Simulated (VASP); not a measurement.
## Y3Ge: single point with r2SCAN

The system is Y3Ge.

```
Y Ge
1.0
    -2.26539    2.26539    5.19702
     2.26539   -2.26539    5.19702
     2.26539    2.26539   -5.19702
Y Ge
3 1
Direct
  0.50000 0.50000 0.00000
  0.25000 0.75000 0.50000
  0.75000 0.25000 0.50000
  0.00000 0.00000 0.00000
```

```
Program             : VASP 6.6.1
Task                : single point
Functional          : r2SCAN
Potentials or basis : VASP PAW PBE potentials, release 64 (Y_sv, Ge_d)
Cutoff              : 520 eV
k mesh              : 5 × 5 × 5
Occupations         : fermi-dirac, width 0.05 eV
Spin                : no spin polarisation
```

```json
{
 "Pressure": "-0.4 GPa",
 "Band gap on the k mesh": "zero (an odd number of electrons rules out a gap without spin polarisation)"
}
```

Stress tensor (GPa, compression positive):
```
-0.59  0.00  0.00
 0.00 -0.59  0.00
 0.00  0.00  0.10
```

Levels at points of the mesh, in eV from the Fermi level:
```
           k point  band 20  band 21  band 22  band 23  band 24  band 25  band 26  band 27  band 28  band 29
(0.00, 0.00, 0.00)    -2.53    -1.39    -1.39    -0.49    -0.37     0.23     0.96     1.32     1.32     2.85
```

Run time: 6 min on 1 thread of Intel Xeon 8481C, with other jobs on the host, peak memory 0.4 GiB.

Caveat: the PAW data sets were made with another functional, which shifts forces and pressure a little.
